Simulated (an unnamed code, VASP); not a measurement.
One calculation of Hf2Sc3N, two programs

The input INCAR:

```
SYSTEM = Hf2Sc3N
PREC = Accurate ; ENCUT = 600
EDIFF = 1E-7 ; ISMEAR = 0
SIGMA = 0.1 ; LREAL = .FALSE.
LASPH = .TRUE. ; NELM = 100
ALGO = Normal ; ISIF = 3
LWAVE = .FALSE. ; LCHARG = .FALSE.
GGA = PE ; IBRION = 2
NSW = 90 ; EDIFFG = -0.04
```

File KPOINTS:

```
Automatic mesh
0
G
  4 4 4
  0 0 0
```

POSCAR

```
Hf2Sc3N
1.0
    2.5849483100     -4.6521083000      0.0000000000
    2.5849483100      4.6521083000      0.0000000000
    0.0000000000      0.0000000000      4.2664763600
Hf Sc N
2 3 1
Direct
    0.5000000000      0.0000000000      0.5000000000
    0.0000000000      0.5000000000      0.5000000000
    0.6779564000      0.3220436000      0.0000000000
    0.3220436000      0.6779564000      0.0000000000
    0.5000000000      0.5000000000      0.5000000000
    0.0000000000      0.0000000000      0.0000000000
```

Input for the unnamed code:

```yaml
crystal:
  lattice:
    - [2.58494831, -4.6521083, 0.0]
    - [2.58494831, 4.6521083, 0.0]
    - [0.0, 0.0, 4.26647636]
  atoms:
    - { symbol: Hf, position: [0.5, 0.0, 0.5] }
    - { symbol: Hf, position: [0.0, 0.5, 0.5] }
    - { symbol: Sc, position: [0.6779564, 0.3220436, 0.0] }
    - { symbol: Sc, position: [0.3220436, 0.6779564, 0.0] }
    - { symbol: Sc, position: [0.5, 0.5, 0.5] }
    - { symbol: "N", position: [0.0, 0.0, 0.0] }
basis:
  ecutwfc: 420
kpoints:
  mp_grid: { grid: [4, 4, 4] }
hamiltonian:
  xc: pbe
scf:
  occupations: { method: gaussian, width: 0.1 }
  lower_state_search: "off"
output:
  forces: true
  stress: true
  eigenvalues: true
relax:
  adjacent_minimum: "off"
  f_tol: 0.04
  max_steps: 70
  cell: { stress_tol: 0.4 }
```

Change from the starting cell: species swapped into the LaAl2Ag3 type (Cmmm, No. 65).

Alike in both runs: task relaxation of cell and atoms; functional PBE; k mesh 4 × 4 × 4; occupations gaussian, width 0.1 eV; no spin polarisation.

```csv
,VASP,unnamed code
version,VASP 6.6.1,unnamed code
potentials or method,"VASP PAW PBE potentials, release 64 (Hf_pv, Sc_sv, N), cutoff 600 eV","scalar-relativistic, plane waves, PAW"
valence electrons in the cell,58,90
```

|  | VASP | unnamed code | unnamed code less VASP |
| --- | --- | --- | --- |
| gap on the k mesh at the Fermi level, each at its own relaxed structure (eV) | none | none | - |
| relaxed volume (Å³/atom) | 24.95 | 25.25 | +0.294 |
| relaxed cell length with the largest relative difference (Å) | 6.305 | 6.379 | +0.0735 |

A gap of «none» marks a metal or a gap that the smearing closes. VASP's potentials hold 58 valence electrons a cell and the unnamed code's 90, so a difference there can come from the potentials and not from the codes.

The k mesh is coarse, so the values compare programs but aren't converged. Spin-orbit coupling is off throughout. Noted on VASP's run: the volume moved by over 15 %.

Time and hardware:

- unnamed code: 5.6 min of wall time on 1 thread of an Arm Neoverse N1, started by `dft run input.yaml --threads 1 --pin off --max-ram 2560MiB --backend cpu --events-out ev --progress --plain --runs-dir out`.

Each run was timed once on a shared host, so it is rough. The unnamed code's time covers its whole relaxation, of 15 steps. The unnamed code was a development build. These times show the scale of the cost.
